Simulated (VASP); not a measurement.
# HfB3N (P6/mmm) in VASP: single point with PBE

Aim: the single point of HfB3N with PBE.

Program: VASP 6.6.1. These are calculated values, not measurements. Logs are shortened: lines on timing, memory, paths and dates and some standing lists are left out, and cuts for length are marked.

**1. The cell of the first run**

The structure is hexagonal, space group P6/mmm (No. 191). Conventional cell: a = 3.706 Å, b = 3.706 Å, c = 4.254 Å, α = 90.00°, β = 90.00°, γ = 120.00°. Within 2.9 Å of Hf (site symmetry 6/mmm) lie 2 N at 2.13 Å and 12 B at 2.82 Å. Within 2.5 Å of B (site symmetry mmm) lie 4 B at 1.85 Å and 2 N at 1.85 Å. N (site symmetry 6/mmm) has 6 B at 1.85 Å and 2 Hf at 2.13 Å within 2.5 Å.

**2. Single point, PBE**

Input file INCAR:

```
SYSTEM = HfB3N
PREC = Accurate ; ENCUT = 600
EDIFF = 1E-6 ; ISMEAR = 0
SIGMA = 0.1 ; LREAL = .FALSE.
LASPH = .TRUE. ; NELM = 120
ALGO = Normal ; ISIF = 2
LWAVE = .FALSE. ; LCHARG = .FALSE.
GGA = PE ; NBANDS = 20
GGA_COMPAT = .FALSE.
```

Input file KPOINTS:

```
Automatic mesh
0
G
  15 15 12
  0 0 0
```

Input file POSCAR:

```
HfB3N
1.0
    3.7061489547      0.0000000000      0.0000000000
   -1.8530744774      3.2096191449      0.0000000000
    0.0000000000      0.0000000000      4.2544647066
Hf B N
1 3 1
Direct
    0.0000000000      0.0000000000      0.5000000000
    0.5000000000      0.0000000000      0.0000000000
    0.0000000000      0.5000000000      0.0000000000
    0.5000000000      0.5000000000      0.0000000000
    0.0000000000      0.0000000000      0.0000000000
```

Potentials or basis: VASP PAW PBE potentials, release 64 (Hf_pv, B, N).

Command:

```
cat potpaw_PBE.64/Hf_pv/POTCAR potpaw_PBE.64/B/POTCAR potpaw_PBE.64/N/POTCAR > POTCAR
mpirun -np 1 vasp_std > vasp.out
```

OUTCAR:

```text
SYSTEM = HfB3N
   PREC = Accurate
   ENCUT = 600
   EDIFF = 1E-6
   ISMEAR = 0
   LREAL = .FALSE.
   LASPH = .TRUE.
   NELM = 120
   ISIF = 2
   GGA = PE

 ion  position               nearest neighbor table
   1  0.000  0.000  0.500-   5 2.13   5 2.13   4 2.82   4 2.82   4 2.82   4 2.82   3 2.82   3 2.82
                             3 2.82   3 2.82   2 2.82   2 2.82   2 2.82   2 2.82
   2  0.500  0.000  0.000-   3 1.85   3 1.85   4 1.85   4 1.85   5 1.85   5 1.85   1 2.82   1 2.82
                             1 2.82   1 2.82
   3  0.000  0.500  0.000-   2 1.85   2 1.85   5 1.85   5 1.85   4 1.85   4 1.85   1 2.82   1 2.82
                             1 2.82   1 2.82
   4  0.500  0.500  0.000-   5 1.85   5 1.85   2 1.85   2 1.85   3 1.85   3 1.85   1 2.82   1 2.82
                             1 2.82   1 2.82
   5  0.000  0.000  0.000-   4 1.85   4 1.85   3 1.85   3 1.85   2 1.85   2 1.85   1 2.13   1 2.13

  LATTYP: Found a hexagonal cell.
 ALAT       =     3.7061489547
 C/A-ratio  =     1.1479475754

  Lattice vectors:

 A1 = (   3.7061489547,   0.0000000000,   0.0000000000)
 A2 = (  -1.8530744774,   3.2096191449,   0.0000000000)
 A3 = (   0.0000000000,   0.0000000000,   4.2544647066)

Analysis of symmetry for initial positions (statically):
=====================================================================
 Subroutine PRICEL returns:
 Original cell was already a primitive cell.

 Routine SETGRP: Setting up the symmetry group for a
 hexagonal supercell.

 Subroutine GETGRP returns: Found 24 space group operations
 (whereof 24 operations were pure point group operations)
 out of a pool of 24 trial point group operations.

The static configuration has the point symmetry D_6h.

Analysis of symmetry for dynamics (positions and initial velocities):
=====================================================================
 Subroutine PRICEL returns:
 Original cell was already a primitive cell.

 Routine SETGRP: Setting up the symmetry group for a
 hexagonal supercell.

 Subroutine GETGRP returns: Found 24 space group operations
 (whereof 24 operations were pure point group operations)
 out of a pool of 24 trial point group operations.

The dynamic configuration has the point symmetry D_6h.

 Subroutine INISYM returns: Found 24 space group operations
 (whereof 24 operations are pure point group operations),
 and found     1 'primitive' translations

----------------------------------------------------------------------------------------

                                     Primitive cell

  volume of cell :      50.6082

  direct lattice vectors                    reciprocal lattice vectors
     3.706148955  0.000000000  0.000000000     0.269821859  0.155781723  0.000000000
    -1.853074477  3.209619145  0.000000000     0.000000000  0.311563446  0.000000000
     0.000000000  0.000000000  4.254464707     0.000000000  0.000000000  0.235047196

  length of vectors
     3.706148955  3.706148955  4.254464707     0.311563446  0.311563446  0.235047196

  position of ions in fractional coordinates (direct lattice)
     0.000000000  0.000000000  0.500000000
     0.500000000  0.000000000  0.000000000
     0.000000000  0.500000000  0.000000000
     0.500000000  0.500000000  0.000000000
     0.000000000  0.000000000  0.000000000

  ion indices of the primitive-cell ions
   primitive index   ion index
                 1           1
                 2           2
                 3           3
                 4           4
                 5           5

----------------------------------------------------------------------------------------

 KPOINTS: Automatic mesh

Automatic generation of k-mesh.
 Grid dimensions read from file:
 generate k-points for:   15   15   12

 Generating k-lattice:

  Cartesian coordinates                     Fractional coordinates (reciprocal lattice)
     0.017988124  0.010385448  0.000000000     0.066666667  0.000000000  0.000000000
     0.000000000  0.020770896  0.000000000     0.000000000  0.066666667  0.000000000
     0.000000000  0.000000000  0.019587266     0.000000000  0.000000000  0.083333333

  Length of vectors
     0.020770896  0.020770896  0.019587266

  Shift w.r.t. Gamma in fractional coordinates (k-lattice)
     0.000000000  0.000000000  0.000000000

 Subroutine IBZKPT returns following result:
 ===========================================

 Found    189 irreducible k-points:

 Following reciprocal coordinates:
            Coordinates               Weight
  0.000000  0.000000  0.000000      1.000000
  0.066667 -0.000000  0.000000      6.000000
  0.133333 -0.000000  0.000000      6.000000
  0.200000 -0.000000  0.000000      6.000000
  0.266667 -0.000000  0.000000      6.000000
  0.333333 -0.000000  0.000000      6.000000
[... 16 lines left out ...]
  0.333333  0.200000  0.000000     12.000000
  0.400000  0.200000  0.000000      6.000000
 [... further k-points ...]
   k-points           NKPTS =    189   k-points in BZ     NKDIM =    189   number of bands    NBANDS=     20
   number of dos      NEDOS =    301   number of ions     NIONS =      5
   total plane-waves  NPLWV =  32400
   dimension x,y,z NGX =    30 NGY =   30 NGZ =   36
   dimension x,y,z NGXF=    60 NGYF=   60 NGZF=   72
   ions per type =               1   3   1
   NGX,Y,Z   is equivalent  to a cutoff of  13.46, 13.46, 14.07 a.u.
   NGXF,Y,Z  is equivalent  to a cutoff of  26.91, 26.91, 28.13 a.u.
 SYSTEM =  HfB3N
   PREC   = accura    normal or accurate (medium, high low for compatibility)
   ISTART =      0    job   : 0-new  1-cont  2-samecut
   ICHARG =      2    charge: 1-file 2-atom 10-const
   ISPIN  =      1    spin polarized calculation?
   LNONCOLLINEAR =      F non collinear calculations
   LSORBIT =      F    spin-orbit coupling
   LASPH  =      T    aspherical Exc in radial PAW
   ENCUT  =  600.0 eV  44.10 Ry    6.64 a.u.   7.40  7.40  8.50*2*pi/ulx,y,z
   NELM   =    120;   NELMIN=  2; NELMDL= -5     # of ELM steps
   EDIFF  = 0.1E-05   stopping-criterion for ELM
   LREAL  =      F    real-space projection
   EDIFFG = 0.1E-04   stopping-criterion for IOM
   NSW    =      0    number of steps for IOM
   IBRION =     -1    ionic relax: 0-MD 1-quasi-New 2-CG
   NFREE  =      0    steps in history (QN), initial steepest desc. (CG)
   ISIF   =      2    stress and relaxation
   ISYM   =      2    0-nonsym 1-usesym 2-fastsym
   POTIM  = 0.5000    time-step for ionic-motion
   TEBEG  =    0.0;   TEEND  =   0.0 temperature during run
   PSTRESS=    0.0 pullay stress
   NELECT =      24.0000    total number of electrons
   NUPDOWN=      -1.0000    fix difference up-down
   EMIN   =  10.00;   EMAX   =-10.00  energy-range for DOS
   EFERMI =   0.00;   METHOD = LEGACY
   ISMEAR =     0;   SIGMA  =   0.10  broadening in eV -4-tet -1-fermi 0-gaus
   EFERMI_NEDOS =   21; number of points for ismear=-14 and -15
   IALGO  =     38    algorithm
   IMIX   =      4    mixing-type and parameters
     AMIX     =   0.40;   BMIX     =  1.00
     AMIX_MAG =   1.60;   BMIX_MAG =  1.00
  volume/ion in A,a.u.               =      10.12        68.30
  Fermi-wavevector in a.u.,A,eV,Ry     =   1.276649  2.412517 22.175217  1.629832
  Thomas-Fermi vector in A             =   2.409293
   LORBIT       =      0    0 simple, 1 ext, 2 COOP (PROOUT), +10 PAW based schemes
   GGA     = PE    functional components
   LHFCALC =     F    Hartree Fock is set to
   AEXX    =    0.0000 exact exchange contribution
   IVDW    =     0    specifies the selected vdW correction
   LEPSILON=     F    determine dielectric tensor
   LRPA    =     F    only Hartree local field effects (RPA)
 non-spin polarized calculation
 Gauss-broadening in eV      SIGMA  =   0.10
  energy-cutoff  :      600.00
  volume of cell :       50.61
 maximum number of plane-waves:      1714
 NGX is ok and might be reduce to    30

 number of electron      23.9999998 magnetization

 Free energy of the ion-electron system (eV)
  ---------------------------------------------------
  ext. energy  EPLUGINS =         0.00000000
  ---------------------------------------------------
  free energy    TOTEN  =       -33.45014174 eV

  energy without entropy =      -33.44209093  energy(sigma->0) =      -33.44611634

 E-fermi :   7.1979     XC(G=0): -11.6730

 val. band max:        7.1873892859   @ k =   0.0667   0.0667   0.4167
 cond. band min:       7.2013446495   @ k =   0.2000   0.2000   0.0833
 fundamental gap:      0.0139553635
 Fermi energy:         7.1978666775

 k-point     1 :       0.0000    0.0000    0.0000
  band No.  band energies     occupation
      1     -24.6036      2.00000
      2     -24.2581      2.00000
      3     -24.2581      2.00000
      4     -12.9761      2.00000
      5      -2.8218      2.00000
      6      -2.8218      2.00000
[... 12 lines left out ...]
     19      10.6796      0.00000
     20      12.3751      0.00000

 k-point     2 :       0.0667   -0.0000    0.0000
  band No.  band energies     occupation
      1     -24.6027      2.00000
      2     -24.2636      2.00000
      3     -24.2594      2.00000
      4     -12.9493      2.00000
      5      -3.3622      2.00000
      6      -2.8312      2.00000
[... 12 lines left out ...]
     19      10.8867      0.00000
     20      12.3655      0.00000

 k-point     3 :       0.1333   -0.0000    0.0000
  band No.  band energies     occupation
      1     -24.6001      2.00000
      2     -24.2790      2.00000
      3     -24.2632      2.00000
      4     -12.8714      2.00000
      5      -4.1193      2.00000
      6      -2.8571      2.00000
[... 12 lines left out ...]
     19      11.3873      0.00000
     20      12.3078      0.00000

 k-point     4 :       0.2000   -0.0000    0.0000
  band No.  band energies     occupation
      1     -24.5962      2.00000
      2     -24.3017      2.00000
      3     -24.2688      2.00000
      4     -12.7505      2.00000
      5      -4.8414      2.00000
      6      -2.8938      2.00000
[... 429 lines left out ...]
 k-point    23 :       0.3333    0.2000    0.0000
  band No.  band energies     occupation
      1     -24.5813      2.00000
      2     -24.3657      2.00000
      3     -24.3128      2.00000
      4     -12.1931      2.00000
      5      -6.3043      2.00000
      6      -4.8655      2.00000
[... 12 lines left out ...]
     19      12.1704      0.00000
     20      12.6908      0.00000

 k-point    24 :       0.4000    0.2000    0.0000
  band No.  band energies     occupation
      1     -24.5805      2.00000
      2     -24.3682      2.00000
      3     -24.3157      2.00000
      4     -12.1600      2.00000
      5      -6.3653      2.00000
      6      -4.9485      2.00000
[... 12 lines left out ...]
     19      12.5458      0.00000
     20      12.7512      0.00000

 [... further k-points ...]
[... 5 lines left out ...]
  --------------------------------------------------------------------------------------
  -------------------------------------------------------------------------------------
  Total       -0.1962225     -0.1962225     -0.3743124      0.0000000      0.0000000     -0.0000000
  in kB       -6.2120951     -6.2120951    -11.8501394      0.0000000      0.0000000     -0.0000000
  external PRESSURE =      -8.0914432 kB  Pullay stress =       0.0000000 kB

 VOLUME and BASIS-vectors are now :
 -----------------------------------------------------------------------------
  energy-cutoff  :      600.00
  volume of cell :       50.61
      direct lattice vectors                 reciprocal lattice vectors
     3.706148955  0.000000000  0.000000000     0.269821859  0.155781723  0.000000000
    -1.853074477  3.209619145  0.000000000     0.000000000  0.311563446  0.000000000
     0.000000000  0.000000000  4.254464707     0.000000000  0.000000000  0.235047196

 POSITION                                       TOTAL-FORCE (eV/Angst)
 -----------------------------------------------------------------------------------
      0.00000      0.00000      2.12723        -0.000000      0.000000      0.000000
      1.85307      0.00000      0.00000         0.000000      0.000000      0.000000
     -0.92654      1.60481      0.00000        -0.000000      0.000000      0.000000
      0.92654      1.60481      0.00000         0.000000      0.000000      0.000000
      0.00000      0.00000      0.00000        -0.000000      0.000000      0.000000
 -----------------------------------------------------------------------------------
    total drift:                               -0.000000     -0.000000      0.000000

  FREE ENERGIE OF THE ION-ELECTRON SYSTEM (eV)
  ---------------------------------------------------
  free  energy   TOTEN  =       -33.4501417411 eV

  energy  without entropy=      -33.4420909329  energy(sigma->0) =      -33.44611634
```

It took 2.7 min on 1 thread of Intel Xeon Platinum 8488C (Sapphire Rapids), shared host; peak memory 0.36 GiB.

Results:

* Free energy: -33.4501 eV
* Pressure: -0.8 GPa
* Band gap on the k mesh: zero (bands 12 and 13 overlap by 2.86 eV)

Caveat: spin-orbit coupling is left out, which moves the levels of the heavy elements.
